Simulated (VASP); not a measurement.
# Cd4SeS3 (Cm) in VASP: single point with PBEsol

Aim: the single point of Cd4SeS3 with PBEsol.

Everything below comes from runs of VASP 6.6.1. Logs are shortened: lines on timing, memory, paths and dates and some standing lists are left out, and cuts for length are marked.

## (1) The cell of the first run

It takes space group Cm (No. 8, monoclinic). Conventional cell: a = 15.378 Å, b = 4.168 Å, c = 7.217 Å, α = 90.00°, β = 117.98°, γ = 90.00°. Cd (site symmetry m) has 3 S at 2.53 Å and 1 Se at 2.62 Å within 3.3 Å. Within 3.4 Å of Cd (site symmetry m) lie 4 S at 2.54 Å. Within 3.3 Å of Cd (site symmetry m) lie 3 S at 2.53 Å and 1 Se at 2.61 Å. Cd (site symmetry m) has 2 S at 2.52 Å and 2 Se at 2.60 Å within 3.3 Å. Within 3.4 Å of Se (site symmetry m) lie 4 Cd at 2.60 to 2.62 Å. S (site symmetry m) has 4 Cd at 2.52 to 2.54 Å within 3.3 Å. Within 3.3 Å of S (site symmetry m) lie 4 Cd at 2.53 to 2.54 Å. S (site symmetry m) has 4 Cd at 2.52 to 2.54 Å within 3.3 Å.

## (2) Single point, PBEsol

File INCAR:

```
  PREC = Accurate
  ENCUT = 500
  EDIFF = 1E-6
  ISMEAR = 0
  SIGMA = 0.02
  LREAL = False
  LASPH = True
  NELM = 120
  ALGO = Normal
  ISIF = 2
  LWAVE = False
  LCHARG = False
  GGA = PS
  NBANDS = 46
  GGA_COMPAT = False
```

File KPOINTS:

```
Automatic mesh
0
Gamma
  4 2 4
```

File POSCAR:

```
Cd4SeS3
1.0
   -4.1675691320      0.0000000000      0.0000000000
    0.0000000000      7.2174473288     -0.0004718991
    2.0837845660     -3.6082808724     -6.7896209186
Cd Se S
4 1 3
Direct
    0.0054757184      0.3367045394      0.0109514368
    0.4995906266      0.8350308433     -0.0008187468
    0.7501608238      0.4247911824      0.5003216475
    0.2439310527      0.9026237410      0.4878621054
    0.8124632706      0.1448754752      0.6249265412
    0.3122477543      0.6464962274      0.6244955086
    0.5638896717      0.2296987469      0.1277793435
    0.0582410819      0.7257792445      0.1164821637
```

Potentials or basis: VASP PAW PBE potentials, release 64 (Cd, Se, S).

Run with:

```
> cat potpaw_PBE.64/Cd/POTCAR potpaw_PBE.64/Se/POTCAR potpaw_PBE.64/S/POTCAR > POTCAR
> mpirun -np 1 vasp_std > vasp.out
```

OUTCAR:

```text
PREC = Accurate
   ENCUT = 500
   EDIFF = 1E-6
   ISMEAR = 0
   LREAL = False
   LASPH = True
   NELM = 120
   ISIF = 2
   GGA = PS

 ion  position               nearest neighbor table
   1  0.005  0.337  0.011-   7 2.53   7 2.53   8 2.53   5 2.62
   2  0.500  0.835  0.999-   8 2.54   8 2.54   7 2.54   6 2.54
   3  0.750  0.425  0.500-   6 2.53   6 2.53   7 2.53   5 2.61
   4  0.244  0.903  0.488-   6 2.52   8 2.52   5 2.60   5 2.60
   5  0.812  0.145  0.625-   4 2.60   4 2.60   3 2.61   1 2.62
   6  0.312  0.646  0.624-   4 2.52   3 2.53   3 2.53   2 2.54
   7  0.564  0.230  0.128-   1 2.53   1 2.53   3 2.53   2 2.54
   8  0.058  0.726  0.116-   4 2.52   1 2.53   2 2.54   2 2.54

  LATTYP: Found a base centered monoclinic cell.
 ALAT       =    15.3777297508
 B/A-ratio  =     0.2710132900
 C/A-ratio  =     0.4693441399
 COS(beta)  =    -0.4692288129

  Lattice vectors:

 A1 = (   2.0837845660,  -3.6082808724,  -6.7896209186)
 A2 = (  -2.0837845660,  -3.6082808724,  -6.7896209186)
 A3 = (   0.0000000000,   7.2174473288,  -0.0004718991)

Analysis of symmetry for initial positions (statically):
=====================================================================
 Subroutine PRICEL returns:
 Original cell was already a primitive cell.

 Routine SETGRP: Setting up the symmetry group for a
 base centered monoclinic supercell.

 Subroutine GETGRP returns: Found  2 space group operations
 (whereof  2 operations were pure point group operations)
 out of a pool of  4 trial point group operations.

The static configuration has the point symmetry C_1h.

Analysis of symmetry for dynamics (positions and initial velocities):
=====================================================================
 Subroutine PRICEL returns:
 Original cell was already a primitive cell.

 Routine SETGRP: Setting up the symmetry group for a
 base centered monoclinic supercell.

 Subroutine GETGRP returns: Found  2 space group operations
 (whereof  2 operations were pure point group operations)
 out of a pool of  4 trial point group operations.

The dynamic configuration has the point symmetry C_1h.

 Subroutine INISYM returns: Found  2 space group operations
 (whereof  2 operations are pure point group operations),
 and found     1 'primitive' translations

----------------------------------------------------------------------------------------

                                     Primitive cell

  volume of cell :     204.2335

  direct lattice vectors                    reciprocal lattice vectors
    -4.167569132  0.000000000  0.000000000    -0.239948029 -0.000004815 -0.073639255
     0.000000000  7.217447329 -0.000471899     0.000000000  0.138548327 -0.073630220
     2.083784566 -3.608280872 -6.789620919     0.000000000 -0.000009630 -0.147278510

  length of vectors
     4.167569132  7.217447344  7.966228793     0.250993619  0.156898210  0.147278511

  position of ions in fractional coordinates (direct lattice)
     0.005475718  0.336704539  0.010951437
     0.499590627  0.835030843  0.999181253
     0.750160824  0.424791182  0.500321648
     0.243931053  0.902623741  0.487862105
     0.812463271  0.144875475  0.624926541
     0.312247754  0.646496227  0.624495509
     0.563889672  0.229698747  0.127779344
     0.058241082  0.725779245  0.116482164

  ion indices of the primitive-cell ions
   primitive index   ion index
                 1           1
                 2           2
                 3           3
                 4           4
                 5           5
                 6           6
                 7           7
                 8           8

----------------------------------------------------------------------------------------

 KPOINTS: Automatic mesh

Automatic generation of k-mesh.
 Grid dimensions read from file:
 generate k-points for:    4    2    4

 Generating k-lattice:

  Cartesian coordinates                     Fractional coordinates (reciprocal lattice)
    -0.059987007 -0.000001204 -0.018409814     0.250000000  0.000000000  0.000000000
     0.000000000  0.069274164 -0.036815110     0.000000000  0.500000000 -0.000000000
     0.000000000 -0.000002407 -0.036819628     0.000000000  0.000000000  0.250000000

  Length of vectors
     0.062748405  0.078449105  0.036819628

  Shift w.r.t. Gamma in fractional coordinates (k-lattice)
     0.000000000  0.000000000  0.000000000

 Subroutine IBZKPT returns following result:
 ===========================================

 Found     14 irreducible k-points:

 Following reciprocal coordinates:
            Coordinates               Weight
  0.000000  0.000000  0.000000      1.000000
  0.250000  0.000000 -0.000000      4.000000
  0.500000  0.000000 -0.000000      2.000000
  0.000000  0.500000 -0.000000      1.000000
  0.250000  0.500000 -0.000000      4.000000
  0.500000  0.500000 -0.000000      2.000000
  0.000000  0.000000  0.250000      2.000000
  0.250000  0.000000  0.250000      4.000000
  0.500000 -0.000000  0.250000      2.000000
  0.000000  0.500000  0.250000      2.000000
  0.250000  0.500000  0.250000      4.000000
  0.500000  0.500000  0.250000      2.000000
  0.000000  0.000000  0.500000      1.000000
  0.000000  0.500000  0.500000      1.000000
   k-points           NKPTS =     14   k-points in BZ     NKDIM =     14   number of bands    NBANDS=     46
   number of dos      NEDOS =    301   number of ions     NIONS =      8
   total plane-waves  NPLWV =  97200
   dimension x,y,z NGX =    30 NGY =   54 NGZ =   60
   dimension x,y,z NGXF=    60 NGYF=  108 NGZF=  120
   ions per type =               4   1   3
   NGX,Y,Z   is equivalent  to a cutoff of  11.97, 12.44, 12.52 a.u.
   NGXF,Y,Z  is equivalent  to a cutoff of  23.93, 24.88, 25.04 a.u.
 SYSTEM =  unknown system
   PREC   = accura    normal or accurate (medium, high low for compatibility)
   ISTART =      0    job   : 0-new  1-cont  2-samecut
   ICHARG =      2    charge: 1-file 2-atom 10-const
   ISPIN  =      1    spin polarized calculation?
   LNONCOLLINEAR =      F non collinear calculations
   LSORBIT =      F    spin-orbit coupling
   LASPH  =      T    aspherical Exc in radial PAW
   ENCUT  =  500.0 eV  36.75 Ry    6.06 a.u.   7.60 13.16 14.52*2*pi/ulx,y,z
   NELM   =    120;   NELMIN=  2; NELMDL= -5     # of ELM steps
   EDIFF  = 0.1E-05   stopping-criterion for ELM
   LREAL  =      F    real-space projection
   EDIFFG = 0.1E-04   stopping-criterion for IOM
   NSW    =      0    number of steps for IOM
   IBRION =     -1    ionic relax: 0-MD 1-quasi-New 2-CG
   NFREE  =      0    steps in history (QN), initial steepest desc. (CG)
   ISIF   =      2    stress and relaxation
   ISYM   =      2    0-nonsym 1-usesym 2-fastsym
   POTIM  = 0.5000    time-step for ionic-motion
   TEBEG  =    0.0;   TEEND  =   0.0 temperature during run
   PSTRESS=    0.0 pullay stress
   NELECT =      72.0000    total number of electrons
   NUPDOWN=      -1.0000    fix difference up-down
   EMIN   =  10.00;   EMAX   =-10.00  energy-range for DOS
   EFERMI =   0.00;   METHOD = LEGACY
   ISMEAR =     0;   SIGMA  =   0.02  broadening in eV -4-tet -1-fermi 0-gaus
   EFERMI_NEDOS =   21; number of points for ismear=-14 and -15
   IALGO  =     38    algorithm
   IMIX   =      4    mixing-type and parameters
     AMIX     =   0.40;   BMIX     =  1.00
     AMIX_MAG =   1.60;   BMIX_MAG =  1.00
  volume/ion in A,a.u.               =      25.53       172.28
  Fermi-wavevector in a.u.,A,eV,Ry     =   1.156494  2.185456 18.197492  1.337478
  Thomas-Fermi vector in A             =   2.293113
   LORBIT       =      0    0 simple, 1 ext, 2 COOP (PROOUT), +10 PAW based schemes
   GGA     = PS    functional components
   LHFCALC =     F    Hartree Fock is set to
   AEXX    =    0.0000 exact exchange contribution
   IVDW    =     0    specifies the selected vdW correction
   LEPSILON=     F    determine dielectric tensor
   LRPA    =     F    only Hartree local field effects (RPA)
 non-spin polarized calculation
 Gauss-broadening in eV      SIGMA  =   0.02
  energy-cutoff  :      500.00
  volume of cell :      204.23
 maximum number of plane-waves:      5227
   NGX = 15   NGY = 27   NGZ = 29

 number of electron      72.0000002 magnetization

 Free energy of the ion-electron system (eV)
  ---------------------------------------------------
  ext. energy  EPLUGINS =         0.00000000
  ---------------------------------------------------
  free energy    TOTEN  =       -26.53719672 eV

  energy without entropy =      -26.53719672  energy(sigma->0) =      -26.53719672

 E-fermi :   1.3313     XC(G=0):  -9.3135

 val. band max:        1.2100769552   @ k =   0.0000   0.0000   0.0000
 cond. band min:       2.0729481125   @ k =   0.0000   0.0000   0.0000
 fundamental gap:      0.8628711573
 Fermi energy:         1.3313335445

 k-point     1 :       0.0000    0.0000    0.0000
  band No.  band energies     occupation
      1     -11.3276      2.00000
      2     -10.8952      2.00000
      3     -10.8230      2.00000
      4     -10.8186      2.00000
      5      -6.6461      2.00000
      6      -6.6459      2.00000
[... 38 lines left out ...]
     45       7.6620      0.00000
     46       8.4706      0.00000

 k-point     2 :       0.2500    0.0000   -0.0000
  band No.  band energies     occupation
      1     -11.1607      2.00000
      2     -10.8442      2.00000
      3     -10.8044      2.00000
      4     -10.7839      2.00000
      5      -6.5956      2.00000
      6      -6.5828      2.00000
[... 38 lines left out ...]
     45       7.5117      0.00000
     46       7.8547      0.00000

 k-point     3 :       0.5000    0.0000   -0.0000
  band No.  band energies     occupation
      1     -10.8934      2.00000
      2     -10.8660      2.00000
      3     -10.7867      2.00000
      4     -10.7700      2.00000
      5      -6.5403      2.00000
      6      -6.5354      2.00000
[... 528 lines left out ...]
     45       7.6667      0.00000
     46       7.6831      0.00000

 k-point    14 :       0.0000    0.5000    0.5000
  band No.  band energies     occupation
      1     -11.0990      2.00000
      2     -11.0656      2.00000
      3     -10.8671      2.00000
      4     -10.8421      2.00000
      5      -6.5813      2.00000
      6      -6.5742      2.00000
[... 38 lines left out ...]
     45       7.8704      0.00000
     46       7.9561      0.00000

------------------------ aborting loop because EDIFF is reached ----------------------------------------

  FORCE on cell =-STRESS in cart. coord.  units (eV):
  Direction    XX          YY          ZZ          XY          YZ          ZX
  --------------------------------------------------------------------------------------
  -------------------------------------------------------------------------------------
  Total        0.6852572      0.4431318      0.3827496      0.0000000     -0.0026831      0.0000000
  in kB        5.3757260      3.4762932      3.0026052      0.0000000     -0.0210482      0.0000000
  external PRESSURE =       3.9515415 kB  Pullay stress =       0.0000000 kB

 VOLUME and BASIS-vectors are now :
 -----------------------------------------------------------------------------
  energy-cutoff  :      500.00
  volume of cell :      204.23
      direct lattice vectors                 reciprocal lattice vectors
    -4.167569132  0.000000000  0.000000000    -0.239948029 -0.000004815 -0.073639255
     0.000000000  7.217447329 -0.000471899     0.000000000  0.138548327 -0.073630220
     2.083784566 -3.608280872 -6.789620919     0.000000000 -0.000009630 -0.147278510

 POSITION                                       TOTAL-FORCE (eV/Angst)
 -----------------------------------------------------------------------------------
      0.00000      2.39063     -0.07451         0.000000      0.006766      0.008549
     -0.00000      2.42146     -6.78446        -0.000000      0.008271      0.005694
     -2.08378      1.26061     -3.39719         0.000000     -0.010120      0.006648
      0.00000      4.75430     -3.31282         0.000000     -0.007868      0.007685
     -2.08378     -1.20928     -4.24308        -0.000000      0.010335     -0.010049
     -0.00000      2.41270     -4.24039         0.000000      0.005178     -0.011132
     -2.08378      1.19677     -0.86768         0.000000     -0.008703     -0.006667
     -0.00000      4.81797     -0.79121        -0.000000     -0.003859     -0.000728
 -----------------------------------------------------------------------------------
    total drift:                               -0.000007     -0.000150     -0.000623

  FREE ENERGIE OF THE ION-ELECTRON SYSTEM (eV)
  ---------------------------------------------------
  free  energy   TOTEN  =       -26.5371967173 eV

  energy  without entropy=      -26.5371967173  energy(sigma->0) =      -26.53719672
```

Wall time 2.7 min (1 thread of Intel Xeon 8481C, shared host); peak memory 0.35 GiB.

What came out:

| Quantity | Value |
| --- | --- |
| Free energy | -26.5372 eV |
| Pressure | 0.4 GPa |
| Largest force | 0.014 eV/Å |
| Band gap on the k mesh | 0.86 eV |

Forces in eV/Å, atoms in the order of the input:
```
Cd   0.000  0.007  0.009
Cd   0.000  0.008  0.006
Cd   0.000 -0.010  0.007
Cd   0.000 -0.008  0.008
Se   0.000  0.010 -0.010
S    0.000  0.005 -0.011
S    0.000 -0.009 -0.007
S    0.000 -0.004 -0.001
```

Stress tensor (GPa, compression positive):
```
0.54 0.00 0.00
0.00 0.35 0.00
0.00 0.00 0.30
```

Levels at points of the mesh, in eV from the valence-band top:
```csv
k point,band 32,band 33,band 34,band 35,band 36,band 37,band 38,band 39,band 40,band 41
"(0.00, 0.00, 0.00)",-0.88,-0.83,-0.11,-0.04,0.00,0.86,2.46,3.13,3.16,4.98
"(0.50, 0.00, 0.00)",-2.07,-1.67,-1.62,-1.23,-1.02,3.87,3.91,4.48,4.56,5.24
"(0.00, 0.50, 0.00)",-1.30,-0.90,-0.76,-0.61,-0.39,2.84,2.88,3.75,3.94,5.13
"(0.50, 0.50, 0.00)",-1.53,-1.52,-1.33,-1.25,-0.81,3.11,3.14,3.41,3.56,4.82
"(0.00, 0.00, 0.50)",-0.91,-0.63,-0.63,-0.32,-0.22,2.48,2.62,3.41,3.57,4.79
"(0.00, 0.50, 0.50)",-1.29,-0.86,-0.77,-0.62,-0.38,2.85,2.96,3.74,3.80,5.15
```

Caveat: the k points lie up to 0.44 Å⁻¹ apart; the PAW data sets were made with another functional, which shifts forces and pressure a little.
